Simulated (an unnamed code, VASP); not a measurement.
## One calculation of ZnSe, two programs

Contents of INCAR:

```
PREC = Accurate
ENCUT = 450
EDIFF = 1E-7
ISMEAR = 0
SIGMA = 0.02
LREAL = F
LASPH = T
NELM = 120
ALGO = Normal
ISIF = 2
LWAVE = F
LCHARG = F
GGA = PS
IBRION = 2
NSW = 60
EDIFFG = -0.002
GGA_COMPAT = F
NELMIN = 4
```

KPOINTS

```
regular mesh
0
Gamma
  9 9 9
```

Contents of POSCAR:

```
ZnSe
1.0
    0.0464535002      2.8498094592      2.8498094592
    2.8498094592      0.0464535002      2.8498094592
    2.8498094592      2.8498094592      0.0464535002
Zn Se
1 1
Direct
    0.0014024167      0.0014024167      0.0014024167
    0.2485975833      0.2485975833      0.2485975833
```

Input for the unnamed code:

```yaml
crystal:
  lattice:
    - [0.0464535297, 2.8498094453, 2.8498094453]
    - [2.8498094453, 0.0464535297, 2.8498094453]
    - [2.8498094453, 2.8498094453, 0.0464535297]
  atoms:
    - { symbol: Zn, position: [0.0014024162, 0.0014024162, 0.0014024162] }
    - { symbol: Se, position: [0.2485975838, 0.2485975838, 0.2485975838] }
basis:
  ecutwfc: 420
kpoints:
  mp_grid: { grid: [9, 9, 9] }
hamiltonian:
  xc: pbesol
  pseudopotentials: { kind: paw, paw: { folder: soft_1 } }
scf:
  occupations: { method: gaussian, width: 0.02 }
output:
  forces: true
  stress: true
  eigenvalues: true
relax:
  adjacent_minimum: "off"
  f_tol: 0.002
  max_steps: 40
```

Change from the starting cell: strained cell.

Alike in both runs: task relaxation of the atoms; functional PBEsol; k mesh 9 × 9 × 9; occupations gaussian, width 0.02 eV; no spin polarisation.

|  | VASP | unnamed code |
| --- | --- | --- |
| version | VASP 6.6.1 | unnamed code |
| potentials or method | VASP PAW PBE potentials, release 64 (Zn, Se), cutoff 450 eV | scalar-relativistic, plane waves, PAW |
| valence electrons in the cell | 18 | 28 |

|  | VASP | unnamed code | unnamed code less VASP |
| --- | --- | --- | --- |
| gap on the k mesh at the Fermi level, each at its own relaxed structure (eV) | 1.14 | 1.14 | -0.007 |

VASP's potentials were made for PBE, not for PBEsol, and the unnamed code warns of the same on its side. VASP's potentials hold 18 valence electrons a cell and the unnamed code's 28, so a difference there can come from the potentials and not from the codes. The unnamed code's warnings: stress scf threshold loose.

How long it took:

- unnamed code: 4.4 s of wall time on 4 threads of an Arm Neoverse V1, started by `dft run input.yaml --threads 4 --pin off --max-ram 10240MiB --backend cpu --events-out ev --progress --plain --runs-dir out`.

Each run was timed once on a shared host, so it is rough. The unnamed code's time covers its whole relaxation, of 2 steps. The unnamed code was a development build.
